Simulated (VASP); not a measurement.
# As (P6/mmm) in VASP: notebook

As is run at these levels: PBEsol; tasks: single point.

Program: VASP 6.6.1. These are calculated values, not measurements. Logs are shortened: lines on timing, memory, paths and dates and some standing lists are left out, and cuts for length are marked.

## 1. The cell of the first run

It takes space group P6/mmm (No. 191, hexagonal). Conventional cell: a = 4.759 Å, b = 4.759 Å, c = 2.771 Å, α = 90.00°, β = 90.00°, γ = 120.00°. As (site symmetry 6/mmm) has 14 As at 2.77 to 3.08 Å within 3.7 Å. As (site symmetry -6m2) has 11 As at 2.75 to 3.08 Å within 3.6 Å.

This isn't the form of As at room conditions, which is rhombohedral.

## 2. Single point, PBEsol

Contents of INCAR:

```
PREC = Accurate
ENCUT = 500
EDIFF = 1E-6
ISMEAR = -1
SIGMA = 0.1
LREAL = F
LASPH = T
NELM = 120
ALGO = Normal
ISIF = 2
LWAVE = F
LCHARG = T
GGA = PS
LELF = T
LVHAR = T
NBANDS = 14
GGA_COMPAT = F
```

Contents of KPOINTS:

```
regular mesh
0
Gamma
  8 8 11
```

Contents of POSCAR:

```
As
1.0
    4.7589863097      0.0000000000      0.0000000000
   -2.3794931548      4.1214030405      0.0000000000
    0.0000000000      0.0000000000      2.7711675513
As
3
Direct
    0.0000000000      0.0000000000      0.0000000000
    0.3333333333      0.6666666667      0.5000000000
    0.6666666667      0.3333333333      0.5000000000
```

Potentials or basis: VASP PAW PBE potentials, release 64 (As).

Command:

```sh
$ cat potpaw_PBE.64/As/POTCAR > POTCAR
$ mpirun -np 1 vasp_std > vasp.out
```

OUTCAR:

```text
PREC = Accurate
   ENCUT = 500
   EDIFF = 1E-6
   ISMEAR = -1
   LREAL = F
   LASPH = T
   NELM = 120
   ISIF = 2
   GGA = PS

 ion  position               nearest neighbor table
   1  0.000  0.000  0.000-
   2  0.333  0.667  0.500-   3 2.75   3 2.75   3 2.75
   3  0.667  0.333  0.500-   2 2.75   2 2.75   2 2.75

  LATTYP: Found a hexagonal cell.
 ALAT       =     4.7589863097
 C/A-ratio  =     0.5823020641

  Lattice vectors:

 A1 = (   4.7589863097,   0.0000000000,   0.0000000000)
 A2 = (  -2.3794931548,   4.1214030405,   0.0000000000)
 A3 = (   0.0000000000,   0.0000000000,   2.7711675513)

Analysis of symmetry for initial positions (statically):
=====================================================================
 Subroutine PRICEL returns:
 Original cell was already a primitive cell.

 Routine SETGRP: Setting up the symmetry group for a
 hexagonal supercell.

 Subroutine GETGRP returns: Found 24 space group operations
 (whereof 24 operations were pure point group operations)
 out of a pool of 24 trial point group operations.

The static configuration has the point symmetry D_6h.

Analysis of symmetry for dynamics (positions and initial velocities):
=====================================================================
 Subroutine PRICEL returns:
 Original cell was already a primitive cell.

 Routine SETGRP: Setting up the symmetry group for a
 hexagonal supercell.

 Subroutine GETGRP returns: Found 24 space group operations
 (whereof 24 operations were pure point group operations)
 out of a pool of 24 trial point group operations.

The dynamic configuration has the point symmetry D_6h.

 Subroutine INISYM returns: Found 24 space group operations
 (whereof 24 operations are pure point group operations),
 and found     1 'primitive' translations

----------------------------------------------------------------------------------------

                                     Primitive cell

  volume of cell :      54.3529

  direct lattice vectors                    reciprocal lattice vectors
     4.758986310  0.000000000  0.000000000     0.210128783  0.121317909  0.000000000
    -2.379493155  4.121403040  0.000000000     0.000000000  0.242635818  0.000000000
     0.000000000  0.000000000  2.771167551     0.000000000  0.000000000  0.360858729

  length of vectors
     4.758986310  4.758986310  2.771167551     0.242635818  0.242635818  0.360858729

[... 87 lines left out ...]
   NFREE  =      0    steps in history (QN), initial steepest desc. (CG)
   ISIF   =      2    stress and relaxation
   ISYM   =      2    0-nonsym 1-usesym 2-fastsym
   POTIM  = 0.5000    time-step for ionic-motion
   TEBEG  =    0.0;   TEEND  =   0.0 temperature during run
   PSTRESS=    0.0 pullay stress
   NELECT =      15.0000    total number of electrons
   NUPDOWN=      -1.0000    fix difference up-down
   EMIN   =  10.00;   EMAX   =-10.00  energy-range for DOS
   EFERMI =   0.00;   METHOD = LEGACY
   ISMEAR =    -1;   SIGMA  =   0.10  broadening in eV -4-tet -1-fermi 0-gaus
   EFERMI_NEDOS =   21; number of points for ismear=-14 and -15
   IALGO  =     38    algorithm
   IMIX   =      4    mixing-type and parameters
     AMIX     =   0.40;   BMIX     =  1.00
     AMIX_MAG =   1.60;   BMIX_MAG =  1.00
  volume/ion in A,a.u.               =      18.12       122.26
  Fermi-wavevector in a.u.,A,eV,Ry     =   1.065854  2.014172 15.456833  1.136045
  Thomas-Fermi vector in A             =   2.201419
   LORBIT       =      0    0 simple, 1 ext, 2 COOP (PROOUT), +10 PAW based schemes
   GGA     = PS    functional components
   LHFCALC =     F    Hartree Fock is set to
   AEXX    =    0.0000 exact exchange contribution
   IVDW    =     0    specifies the selected vdW correction
   LEPSILON=     F    determine dielectric tensor
   LRPA    =     F    only Hartree local field effects (RPA)
 non-spin polarized calculation
  energy-cutoff  :      500.00
  volume of cell :       54.35
 maximum number of plane-waves:      1404
 NGX is ok and might be reduce to    36

 number of electron      14.9999998 magnetization

 Free energy of the ion-electron system (eV)
  ---------------------------------------------------
  ext. energy  EPLUGINS =         0.00000000
  ---------------------------------------------------
  free energy    TOTEN  =       -14.21615511 eV

  energy without entropy =      -14.17167234  energy(sigma->0) =      -14.19391372

 E-fermi :   6.8325     XC(G=0): -11.0756

 val. band max:        6.7857729428   @ k =   0.3750   0.0000   0.1818
 cond. band min:       6.8595554284   @ k =   0.5000   0.0000   0.2727
 fundamental gap:      0.0737824856
 Fermi energy:         6.8324865544

 k-point     1 :       0.0000    0.0000    0.0000
  band No.  band energies     occupation
      1      -8.6562      2.00000
      2      -2.8888      2.00000
      3      -2.7211      2.00000
      4       1.9469      2.00000
      5       1.9469      2.00000
      6       2.2410      2.00000
      7       2.2410      2.00000
      8       9.5508      0.00000
      9      12.9267      0.00000
     10      12.9267      0.00000
     11      13.9188      0.00000
     12      13.9507      0.00000
     13      14.1688      0.00000
     14      19.6404      0.00000
[... 377 lines left out ...]
      1      -6.8881      2.00000
      2      -4.9225      2.00000
      3      -3.1861      2.00000
      4       0.6661      2.00000
      5       4.2069      2.00000
      6       6.4140      1.97001
      7       6.7858      1.22941
      8       7.2710      0.02462
      9       8.7271      0.00000
     10       9.2286      0.00000
     11       9.6388      0.00000
     12      10.1026      0.00000
     13      15.1298      0.00000
     14      16.3270      0.00000

 [... further k-points ...]
[... 5 lines left out ...]
  --------------------------------------------------------------------------------------
  -------------------------------------------------------------------------------------
  Total        0.4590638      0.4590638      0.4697032      0.0000000      0.0000000     -0.0000000
  in kB       13.5319795     13.5319795     13.8455992      0.0000000      0.0000000     -0.0000000
  external PRESSURE =      13.6365194 kB  Pullay stress =       0.0000000 kB

 VOLUME and BASIS-vectors are now :
 -----------------------------------------------------------------------------
  energy-cutoff  :      500.00
  volume of cell :       54.35
      direct lattice vectors                 reciprocal lattice vectors
     4.758986310  0.000000000  0.000000000     0.210128783  0.121317909  0.000000000
    -2.379493155  4.121403040  0.000000000     0.000000000  0.242635818  0.000000000
     0.000000000  0.000000000  2.771167551     0.000000000  0.000000000  0.360858729

 POSITION                                       TOTAL-FORCE (eV/Angst)
 -----------------------------------------------------------------------------------
      0.00000      0.00000      0.00000         0.000000      0.000000      0.000000
     -0.00000      2.74760      1.38558         0.000000     -0.000000     -0.000000
      2.37949      1.37380      1.38558        -0.000000      0.000000      0.000000
 -----------------------------------------------------------------------------------
    total drift:                               -0.000000      0.000000     -0.000000

  FREE ENERGIE OF THE ION-ELECTRON SYSTEM (eV)
  ---------------------------------------------------
  free  energy   TOTEN  =       -14.2161551063 eV

  energy  without entropy=      -14.1716723425  energy(sigma->0) =      -14.19391372
```

OSZICAR:

```text
N       E                     dE             d eps       ncg     rms          rms(c)
DAV:   1     0.376661603754E+02    0.37666E+02   -0.58652E+03  1680   0.868E+02
DAV:   2    -0.120923106595E+02   -0.49758E+02   -0.46177E+02  2228   0.136E+02
DAV:   3    -0.142281855649E+02   -0.21359E+01   -0.21105E+01  1980   0.276E+01
DAV:   4    -0.142370831110E+02   -0.88975E-02   -0.88950E-02  2010   0.205E+00
DAV:   5    -0.142371014012E+02   -0.18290E-04   -0.18289E-04  2070   0.982E-02    0.373E+00
DAV:   6    -0.142231732935E+02    0.13928E-01   -0.59393E-03  1956   0.402E-01    0.218E+00
DAV:   7    -0.142161501472E+02    0.70231E-02   -0.11058E-02  1926   0.543E-01    0.737E-02
DAV:   8    -0.142161558659E+02   -0.57187E-05   -0.14462E-04  1992   0.818E-02    0.438E-02
DAV:   9    -0.142161549519E+02    0.91398E-06   -0.17590E-05  2028   0.241E-02    0.479E-03
DAV:  10    -0.142161551063E+02   -0.15436E-06   -0.42130E-07  1296   0.398E-03
   1 F= -.14216155E+02 E0= -.14193914E+02  d E =-.444828E-01
```

stdout:

```text
POSCAR found type information on POSCAR As
 POSCAR found :  1 types and       3 ions
 scaLAPACK will be used
 -----------------------------------------------------------------------------
|                                                                             |
|                                                                             |
|     You enforced a specific xc type in the INCAR file but a different       |
|     I HOPE YOU KNOW WHAT YOU ARE DOING!                                     |
|                                                                             |
 -----------------------------------------------------------------------------

 LDA part: xc-table for (Slater+PW92), standard interpolation
 POSCAR, INCAR and KPOINTS ok, starting setup
 FFT: planning ... GRIDC
 FFT: planning ... GRID_SOFT
 FFT: planning ... GRID
 WAVECAR not read
 entering main loop
```

Run time: 21 s. Hardware: 1 thread of Intel Xeon (Emerald Rapids), shared host; peak memory 0.18 GiB.

Results:

```
Free energy            : -14.2162 eV
Pressure               : 1.4 GPa
Band gap on the k mesh : zero (an odd number of electrons rules out a gap without spin polarisation)
```

Caveat: the PAW data sets were made with another functional, which shifts forces and pressure a little; an odd number of electrons without spin polarisation forces a metal; a magnetic or distorted state may lie lower.

## 3. Single point, PBEsol

Contents of INCAR:

```
SYSTEM = As
ALGO = Normal
EDIFF = 1E-6
ENCUT = 500
GGA = PS
GGA_COMPAT = .FALSE.
ISIF = 2
ISMEAR = -1
LASPH = .TRUE.
LCHARG = .FALSE.
LREAL = .FALSE.
LWAVE = .FALSE.
NBANDS = 8
NELM = 120
PREC = Accurate
SIGMA = 0.1
```

Contents of KPOINTS:

```
k-points
0
G
  15 15 14
  0 0 0
```

Contents of POSCAR:

```
As
1.0
    2.8574010262      0.0000000000      0.0000000000
   -1.4287005131      2.4745818775      0.0000000000
    0.0000000000      0.0000000000      2.6787430261
As
1
Direct
    0.0000000000      0.0000000000      0.0000000000
```

Potentials or basis: VASP PAW PBE potentials, release 64 (As).

Command:

```sh
$ cat potpaw_PBE.64/As/POTCAR > POTCAR
$ mpirun -np 1 vasp_std > vasp.out
```

OUTCAR:

```text
SYSTEM = As
   EDIFF = 1E-6
   ENCUT = 500
   GGA = PS
   ISIF = 2
   ISMEAR = -1
   LASPH = .TRUE.
   LREAL = .FALSE.
   NELM = 120
   PREC = Accurate

 ion  position               nearest neighbor table
   1  0.000  0.000  0.000-

  LATTYP: Found a hexagonal cell.
 ALAT       =     2.8574010262
 C/A-ratio  =     0.9374753496

  Lattice vectors:

 A1 = (   2.8574010262,   0.0000000000,   0.0000000000)
 A2 = (  -1.4287005131,   2.4745818775,   0.0000000000)
 A3 = (   0.0000000000,   0.0000000000,   2.6787430261)

Analysis of symmetry for initial positions (statically):
=====================================================================
 Subroutine PRICEL returns:
 Original cell was already a primitive cell.

 Routine SETGRP: Setting up the symmetry group for a
 hexagonal supercell.

 Subroutine GETGRP returns: Found 24 space group operations
 (whereof 24 operations were pure point group operations)
 out of a pool of 24 trial point group operations.

The static configuration has the point symmetry D_6h.

[... 153 lines left out ...]
  ---------------------------------------------------
  free energy    TOTEN  =        -4.88021404 eV

  energy without entropy =       -4.86472076  energy(sigma->0) =       -4.87246740

 E-fermi :   6.4453     XC(G=0): -10.8119

 val. band max:        6.4013398418   @ k =   0.1333   0.1333   0.1429
 cond. band min:       6.4910458291   @ k =   0.2667   0.1333   0.0000
 fundamental gap:      0.0897059873
 Fermi energy:         6.4453294229

 k-point     1 :       0.0000    0.0000    0.0000
  band No.  band energies     occupation
      1      -8.9240      2.00000
      2      10.6019      0.00000
      3      11.7373      0.00000
      4      11.7373      0.00000
      5      14.9513      0.00000
      6      18.6417      0.00000
      7      18.9360      0.00000
      8      18.9360      0.00000
[... 243 lines left out ...]
 k-point    24 :       0.4000    0.2000    0.0000
  band No.  band energies     occupation
      1      -4.2304      2.00000
      2       0.1668      2.00000
      3       4.0184      2.00000
      4      13.9651      0.00000
      5      18.5018      0.00000
      6      20.8688      0.00000
      7      22.1331      0.00000
      8      22.6158      0.00000

 [... further k-points ...]
[... 5 lines left out ...]
  --------------------------------------------------------------------------------------
  -------------------------------------------------------------------------------------
  Total        0.1622907      0.1622907      0.1656558      0.0000000     -0.0000000     -0.0000000
  in kB       13.7277766     13.7277766     14.0124229      0.0000000     -0.0000000     -0.0000000
  external PRESSURE =      13.8226587 kB  Pullay stress =       0.0000000 kB

 VOLUME and BASIS-vectors are now :
 -----------------------------------------------------------------------------
  energy-cutoff  :      500.00
  volume of cell :       18.94
      direct lattice vectors                 reciprocal lattice vectors
     2.857401026  0.000000000  0.000000000     0.349968377  0.202054337  0.000000000
    -1.428700513  2.474581877  0.000000000     0.000000000  0.404108674  0.000000000
     0.000000000  0.000000000  2.678743026     0.000000000  0.000000000  0.373309418

 POSITION                                       TOTAL-FORCE (eV/Angst)
 -----------------------------------------------------------------------------------
      0.00000      0.00000      0.00000        -0.000000      0.000000      0.000000
 -----------------------------------------------------------------------------------
    total drift:                               -0.000000      0.000000      0.000000

  FREE ENERGIE OF THE ION-ELECTRON SYSTEM (eV)
  ---------------------------------------------------
  free  energy   TOTEN  =        -4.8802140380 eV

  energy  without entropy=       -4.8647207589  energy(sigma->0) =       -4.87246740
```

stdout:

```text
POSCAR found type information on POSCAR As
 POSCAR found :  1 types and       1 ions
 scaLAPACK will be used
 -----------------------------------------------------------------------------
|                                                                             |
|                                                                             |
|     You enforced a specific xc type in the INCAR file but a different       |
|     I HOPE YOU KNOW WHAT YOU ARE DOING!                                     |
|                                                                             |
 -----------------------------------------------------------------------------

 LDA part: xc-table for (Slater+PW92), standard interpolation
 POSCAR, INCAR and KPOINTS ok, starting setup
 FFT: planning ... GRIDC
 FFT: planning ... GRID_SOFT
 FFT: planning ... GRID
 WAVECAR not read
 entering main loop
```

Run time: 13 s. Hardware: 1 thread of Intel Xeon 8481C, shared host; peak memory 0.15 GiB.

Results:

- Free energy: -4.8802 eV
- Pressure: 1.4 GPa
- Band gap on the k mesh: zero (an odd number of electrons rules out a gap without spin polarisation)

Levels at points of the mesh, in eV from the Fermi level:
```tsv
k point	band 1	band 2	band 3	band 4	band 5	band 6	band 7
(0.00, 0.00, 0.00)	-15.37	4.16	5.29	5.29	8.51	12.20	12.49
(0.00, 0.00, 0.50)	-12.08	-7.33	7.57	7.57	15.19	15.27	15.27
```

Caveat: the PAW data sets were made with another functional, which shifts forces and pressure a little; an odd number of electrons without spin polarisation forces a metal; a magnetic or distorted state may lie lower.

The gap in the log of VASP goes by the Fermi energy; the results here count the filled bands.